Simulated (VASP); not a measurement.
Wanted: the native input for a VASP 6.6.1 run.

* Task: relaxation of cell and atoms
* Functional: PBE
* Potentials or basis: VASP PAW PBE potentials, release 64 (Ta_pv, H)
* Cutoff: 500 eV
* k mesh: 14 × 14 × 14
* Occupations: gaussian, width 0.1 eV
* Spin: no spin polarisation
* Dipole correction: no
* Further INCAR settings: ALGO = Normal; EDIFF = 1e-07; IBRION = 2; EDIFFG = -0.01; NSW = 100; ISIF = 3

The structure of Ta2H lies in POSCAR:

```
Ta2H
1.0
    0.0000000000      2.7576157680      2.7576157680
    2.7576157680      0.0000000000      2.7576157680
    2.7576157680      2.7576157680      0.0000000000
Ta H
2 1
Direct
    0.2500000000      0.2500000000      0.2500000000
    0.7500000000      0.7500000000      0.7500000000
    0.5000000000      0.5000000000      0.5000000000
```

The cell was generated, and may not be a known phase.

One way to write it, as run:

INCAR

```
SYSTEM = Ta2H
PREC = Accurate ; ENCUT = 500
EDIFF = 1E-7 ; ISMEAR = 0
SIGMA = 0.1 ; LREAL = .False.
LASPH = .True. ; NELM = 120
ALGO = Normal ; ISIF = 3
LWAVE = .False. ; LCHARG = .False.
GGA = PE ; IBRION = 2
NSW = 100 ; EDIFFG = -0.01
GGA_COMPAT = .False. ; NELMIN = 4
```

KPOINTS

```
Automatic mesh
0
Gamma
  14 14 14
  0 0 0
```

Potentials or basis: VASP PAW PBE potentials, release 64 (Ta_pv, H).

The run is started by

```console
$ cat potpaw_PBE.64/Ta_pv/POTCAR potpaw_PBE.64/H/POTCAR > POTCAR
$ mpirun -np 1 vasp_std > vasp.out
```

Results of the run:

```
Pressure after relaxing : 0.0 GPa
Band gap on the k mesh  : zero (an odd number of electrons rules out a gap without spin polarisation)
```

Caveat: the relaxation stopped at its first step, so nothing moved; spin-orbit coupling is left out, which moves the levels of the heavy elements.

It took 67 s on 1 thread of Intel(R) Xeon(R) Processor (Emerald Rapids), on a shared host, peak memory 0.2 GiB.
